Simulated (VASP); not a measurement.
# SrTiO3 in VASP: notebook, part 2 of 3

VASP 6.6.1. Earlier steps stand in the parts before.

## Step 3: Single point, r2SCAN+U

This run uses another cell than the first one, of 12.21 Å³/atom.

The input, POSCAR:

```
SrTiO3
1.0
    3.9177112476      0.0000000000      0.0000000000
    0.0000000000      3.9177112476      0.0000000000
    0.0000000000      0.0000000000      3.9764769163
Sr Ti O
1 1 3
Direct
    0.0000000000      0.0000000000      0.0000000000
    0.5000000000      0.5000000000      0.5000000000
    0.5000000000      0.0000000000      0.5000000000
    0.5000000000      0.5000000000      0.0000000000
    0.0000000000      0.5000000000      0.5000000000
```

The input, INCAR.step1:

```
SYSTEM = SrTiO3
ALGO = Normal
EDIFF = 1E-4
ENCUT = 520
GGA = PE
ISMEAR = 0
LASPH = .True.
LCHARG = .False.
LDAU = .True.
LDAUJ = 0 0 0
LDAUL = -1 2 -1
LDAUTYPE = 2
LDAUU = 0 4 0
LMAXMIX = 4
LREAL = .False.
LWAVE = .True.
NBANDS = 28
NELM = 150
PREC = Accurate
SIGMA = 0.02
```

The input, INCAR.step2:

```
SYSTEM = SrTiO3
ALGO = Normal
EDIFF = 1E-6
ENCUT = 520
ISIF = 2
ISMEAR = 0
ISTART = 1
LASPH = .True.
LCHARG = .True.
LDAU = .True.
LDAUJ = 0 0 0
LDAUL = -1 2 -1
LDAUPRINT = 1
LDAUTYPE = 2
LDAUU = 0 4 0
LELF = .True.
LMAXMIX = 4
LMIXTAU = .True.
LREAL = .False.
LVHAR = .True.
LWAVE = .False.
METAGGA = R2SCAN
NBANDS = 28
NELM = 150
PREC = Accurate
SIGMA = 0.02
```

The input, KPOINTS:

```
k-points
0
Gamma
  6 6 6
  0 0 0
```

Potentials or basis: VASP PAW PBE potentials, release 64 (Sr_sv, Ti_sv, O).

On the command line:

```bash
$ cat potpaw_PBE.64/Sr_sv/POTCAR potpaw_PBE.64/Ti_sv/POTCAR potpaw_PBE.64/O/POTCAR > POTCAR
$ cp INCAR.step1 INCAR
$ mpirun -np 1 vasp_std > vasp.out
$ cp INCAR.step2 INCAR
$ mpirun -np 1 vasp_std > vasp.out
```

OUTCAR:

```text
SYSTEM = SrTiO3
   EDIFF = 1E-6
   ENCUT = 520
   ISIF = 2
   ISMEAR = 0
   ISTART = 1
   LASPH = .True.
   LREAL = .False.
   METAGGA = R2SCAN
   NELM = 150
   PREC = Accurate

 ion  position               nearest neighbor table
   1  0.000  0.000  0.000-   4 2.77   4 2.77   4 2.77   4 2.77   5 2.79   3 2.79   5 2.79   5 2.79
                             3 2.79   5 2.79   3 2.79   3 2.79   2 3.41   2 3.41   2 3.41   2 3.41
   2  0.500  0.500  0.500-   3 1.96   5 1.96   3 1.96   5 1.96   4 1.99   4 1.99   1 3.41   1 3.41
                             1 3.41   1 3.41   1 3.41   1 3.41   1 3.41   1 3.41
   3  0.500  0.000  0.500-   2 1.96   2 1.96   1 2.79   1 2.79   1 2.79   1 2.79
   4  0.500  0.500  0.000-   2 1.99   2 1.99   1 2.77   1 2.77   1 2.77   1 2.77
   5  0.000  0.500  0.500-   2 1.96   2 1.96   1 2.79   1 2.79   1 2.79   1 2.79

  LATTYP: Found a simple tetragonal cell.
 ALAT       =     3.9177112476
 C/A-ratio  =     1.0150000000

  Lattice vectors:

 A1 = (   3.9177112476,   0.0000000000,   0.0000000000)
 A2 = (   0.0000000000,   3.9177112476,   0.0000000000)
 A3 = (   0.0000000000,   0.0000000000,   3.9764769163)

Analysis of symmetry for initial positions (statically):
=====================================================================
 Subroutine PRICEL returns:
 Original cell was already a primitive cell.

 Routine SETGRP: Setting up the symmetry group for a
 simple tetragonal supercell.

 Subroutine GETGRP returns: Found 16 space group operations
 (whereof 16 operations were pure point group operations)
 out of a pool of 16 trial point group operations.

The static configuration has the point symmetry D_4h.
[... 188 lines left out ...]
  o =  0.0960  v =  1.0000  0.0000  0.0000  0.0000  0.0000  0.0000  0.0000  0.0000  0.0000  0.0000      0.0000  0.0000  0.0000  0.0000  0.0000  0.0000  0.0000  0.0000  0.0000  0.0000
  o =  0.0960  v =  0.0000  0.0000  0.0000  0.0000  0.0000  1.0000  0.0000  0.0000  0.0000  0.0000      0.0000  0.0000  0.0000  0.0000  0.0000  0.0000  0.0000  0.0000  0.0000  0.0000
  o =  0.2407  v =  0.0000  0.0000  0.0000  0.0000  0.0000  0.0000  0.0000 -1.0000 -0.0000  0.0000      0.0000  0.0000  0.0000  0.0000  0.0000  0.0000  0.0000  0.0000  0.0000  0.0000
  o =  0.2407  v =  0.0000  0.0000 -1.0000 -0.0000  0.0000  0.0000  0.0000  0.0000  0.0000  0.0000      0.0000  0.0000  0.0000  0.0000  0.0000  0.0000  0.0000  0.0000  0.0000  0.0000
  o =  0.2505  v =  0.0000  0.0000  0.0000  0.0000  0.0000  0.0000 -0.0000  0.0000 -0.0000  1.0000      0.0000  0.0000  0.0000  0.0000  0.0000  0.0000  0.0000  0.0000  0.0000  0.0000
  o =  0.2505  v =  0.0000 -0.0000  0.0000 -0.0000  1.0000  0.0000  0.0000  0.0000  0.0000  0.0000      0.0000  0.0000  0.0000  0.0000  0.0000  0.0000  0.0000  0.0000  0.0000  0.0000

 number of electron      39.9999992 magnetization

 Free energy of the ion-electron system (eV)
  ---------------------------------------------------
  ext. energy  EPLUGINS =         0.00000000
  ---------------------------------------------------
  free energy    TOTEN  =       -60.70500806 eV

  energy without entropy =      -60.70500806  energy(sigma->0) =      -60.70500806

 E-fermi :   3.8969     XC(G=0): -11.8001

 val. band max:        3.8024307412   @ k =   0.5000   0.5000   0.5000
 cond. band min:       6.5722609512   @ k =   0.0000   0.0000   0.0000
 fundamental gap:      2.7698302100
 Fermi energy:         3.8968813930

 k-point     1 :       0.0000    0.0000    0.0000
  band No.  band energies     occupation
      1     -56.0200      2.00000
      2     -31.1518      2.00000
      3     -31.1518      2.00000
      4     -31.1444      2.00000
      5     -30.1652      2.00000
      6     -14.6129      2.00000
[... 733 lines left out ...]
     27      12.4481      0.00000
     28      13.3910      0.00000

 [... further k-points ...]

------------------------ aborting loop because EDIFF is reached ----------------------------------------

  FORCE on cell =-STRESS in cart. coord.  units (eV):
  Direction    XX          YY          ZZ          XY          YZ          ZX
  --------------------------------------------------------------------------------------
  -------------------------------------------------------------------------------------
  Total        0.6088941      0.6088941     -0.7873255      0.0000000      0.0000000      0.0000000
  in kB       15.9841306     15.9841306    -20.6681502      0.0000000      0.0000000      0.0000000
  external PRESSURE =       3.7667037 kB  Pullay stress =       0.0000000 kB

 VOLUME and BASIS-vectors are now :
 -----------------------------------------------------------------------------
  energy-cutoff  :      520.00
  volume of cell :       61.03
      direct lattice vectors                 reciprocal lattice vectors
     3.917711248  0.000000000  0.000000000     0.255251073  0.000000000  0.000000000
     0.000000000  3.917711248  0.000000000     0.000000000  0.255251073  0.000000000
     0.000000000  0.000000000  3.976476916     0.000000000  0.000000000  0.251478890

 POSITION                                       TOTAL-FORCE (eV/Angst)
 -----------------------------------------------------------------------------------
      0.00000      0.00000      0.00000         0.000000      0.000000      0.000000
      1.95886      1.95886      1.98824         0.000000      0.000000      0.000000
      1.95886      0.00000      1.98824         0.000000      0.000000      0.000000
      1.95886      1.95886      0.00000         0.000000      0.000000      0.000000
      0.00000      1.95886      1.98824         0.000000      0.000000      0.000000
 -----------------------------------------------------------------------------------
    total drift:                                0.000000      0.000000     -0.000000

  FREE ENERGIE OF THE ION-ELECTRON SYSTEM (eV)
  ---------------------------------------------------
  free  energy   TOTEN  =       -60.7050080643 eV

  energy  without entropy=      -60.7050080643  energy(sigma->0) =      -60.70500806
```

OUTCAR.step1:

```text
SYSTEM = SrTiO3
   EDIFF = 1E-4
   ENCUT = 520
   GGA = PE
   ISMEAR = 0
[... 984 lines left out ...]
      1.95886      1.95886      1.98824         0.000000      0.000000      0.000000
      1.95886      0.00000      1.98824         0.000000      0.000000      0.000000
      1.95886      1.95886      0.00000         0.000000      0.000000      0.000000
      0.00000      1.95886      1.98824         0.000000      0.000000      0.000000
 -----------------------------------------------------------------------------------
    total drift:                                0.000000      0.000000     -0.000000

  FREE ENERGIE OF THE ION-ELECTRON SYSTEM (eV)
  ---------------------------------------------------
  free  energy   TOTEN  =       -37.3871497619 eV

  energy  without entropy=      -37.3871497619  energy(sigma->0) =      -37.38714976
```

Wall time 3.3 min (1 thread of Intel Xeon Platinum 8488C (Sapphire Rapids), shared host); peak memory 0.21 GiB.

What came out:

```yaml
Free_energy: -60.7050 eV
Pressure: 0.4 GPa
Band_gap_on_the_k_mesh: 2.77 eV (least direct gap 3.24 eV)
```

Levels at points of the mesh, in eV from the valence-band top:
```csv
k point,band 18,band 19,band 20,band 21,band 22,band 23
"(0.00, 0.00, 0.00)",-0.48,-0.47,-0.47,2.77,2.77,2.79
"(0.50, 0.00, 0.00)",-1.97,-0.87,-0.86,2.96,4.45,4.60
"(0.50, 0.50, 0.00)",-1.57,-1.57,-0.08,4.62,4.62,5.12
"(0.00, 0.00, 0.50)",-1.97,-0.85,-0.85,2.96,4.47,4.47
"(0.50, 0.00, 0.50)",-1.65,-1.65,-0.13,4.49,4.62,5.04
"(0.50, 0.50, 0.50)",-0.03,-0.03,0.00,5.24,5.24,5.31
```

Eigenvalues of the final occupation matrices:
```tsv
site	spin	trace	eigenvalues
site 2 d	1	0.77	0.09 0.09 0.10 0.24 0.25
site 2 d	2	0.77	0.09 0.09 0.10 0.24 0.25
```

Caveat: the PAW data sets were made with another functional, which shifts forces and pressure a little.

(Continued in part 3 of 3.)
